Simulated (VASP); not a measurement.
An input for VASP 6.6.1 (Al32Si (a cell with a defect)):

INCAR

```
SYSTEM = Al32Si
PREC = Accurate
ENCUT = 400
EDIFF = 1E-6
ISMEAR = 0
SIGMA = 0.05
LREAL = Auto
LASPH = .TRUE.
NELM = 120
ALGO = Normal
ISIF = 2
LWAVE = .FALSE.
LCHARG = .FALSE.
GGA = PE
IVDW = 12
NBANDS = 72
GGA_COMPAT = .FALSE.
```

The input KPOINTS:

```
Automatic mesh
0
G
  2 2 2
  0 0 0
```

POSCAR

```
Al32Si
1.0
    8.1000000000      0.0000000000      0.0000000000
    0.0000000000      8.1000000000      0.0000000000
    0.0000000000      0.0000000000      8.1000000000
Al Si
32 1
Direct
    0.4968172210     -0.0000447364      0.0001239073
    0.7500722927      0.2383857663      0.0002479040
    0.7500714464     -0.0001055055      0.2385581277
    0.0033008987     -0.0000454207      0.0001246208
    0.2500490621      0.2467027622      0.0001245928
    0.4884791142      0.4999328662      0.0002465782
    0.7500715189      0.7615242428      0.0002465948
    0.2500478231     -0.0000441274      0.2469052791
    0.4988357966      0.2487033181      0.2489276550
    0.7500150682      0.4999875246      0.1998301158
    0.4884846973     -0.0001057784      0.5001695395
    0.7500171552      0.1991711533      0.5000606915
    0.7500726493     -0.0001070163      0.7616825506
    0.0116177539      0.4999321521      0.0002479985
    0.2500484496      0.7531872405      0.0001239372
    0.0012694101      0.2487346442      0.2489599717
    0.2501110873      0.4999329319      0.2385579158
    0.4988040041      0.7511999592      0.2488956143
    0.0116116052     -0.0001063542      0.5001715265
    0.2501119504      0.2383916281      0.5001715056
    0.4495996484      0.4999870770      0.5000582037
    0.7500154532      0.8004090583      0.5000581436
    0.2500494988     -0.0000458602      0.7533856502
    0.4988974240      0.2487626646      0.7513331314
    0.7500184576      0.4999840355      0.8010863392
    0.0013000114      0.7511673910      0.2489285104
    0.0508383936      0.4999853183      0.5000607678
    0.2501113925      0.7615188910      0.5001695267
    0.0012103507      0.2487938017      0.7513026839
    0.2501126874      0.4999318316      0.7616828553
    0.4988661349      0.7511378895      0.7513632179
    0.0012406009      0.7511056587      0.7513323614
    0.7502750222      0.4997360326      0.5005690620
```

Potentials or basis: VASP PAW PBE potentials, release 64 (Al, Si).

The run is started by

```sh
$ cat potpaw_PBE.64/Al/POTCAR potpaw_PBE.64/Si/POTCAR > POTCAR
$ mpirun -np 1 vasp_std > vasp.out
```

**Question.** How does this run end?

**Answer.** The run stopped without a result. It printed:

OUTCAR:

```text
SYSTEM = Al32Si
   PREC = Accurate
   ENCUT = 400
   EDIFF = 1E-6
   ISMEAR = 0
   LREAL = Auto
   LASPH = .TRUE.
   NELM = 120
   ISIF = 2
   GGA = PE
[... 118 lines left out ...]
|     E        R     R  R     R  O     O  R     R     ###     ###     ###     |
|     EEEEE    RRRRRR   RRRRRR   O     O  RRRRRR       #       #       #      |
|     E        R   R    R   R    O     O  R   R                               |
|     E        R    R   R    R   O     O  R    R      ###     ###     ###     |
|     EEEEEEE  R     R  R     R  OOOOOOO  R     R     ###     ###     ###     |
|                                                                             |
|     VERY BAD NEWS! internal error in subroutine POSMAP: symmetry            |
|     equivalent atom not found, you might try decreasing or increasing       |
|     SYMPREC by an order of magnitude. 10                                    |
|                                                                             |
|       ---->  I REFUSE TO CONTINUE WITH THIS SICK JOB ... BYE!!! <----       |
|                                                                             |
 -----------------------------------------------------------------------------
```

On the terminal:

```text
POSCAR found type information on POSCAR AlSi
 POSCAR found :  2 types and      33 ions
[... 19 lines left out ...]

1
```

Run time: the PBE+D3(BJ) single point behind this (33 atoms in its input) lasted 0.7 s of wall time on one MPI rank of Intel Xeon Platinum 8259CL (Skylake/Cascade Lake). The host was shared with other jobs, which can slow a run.
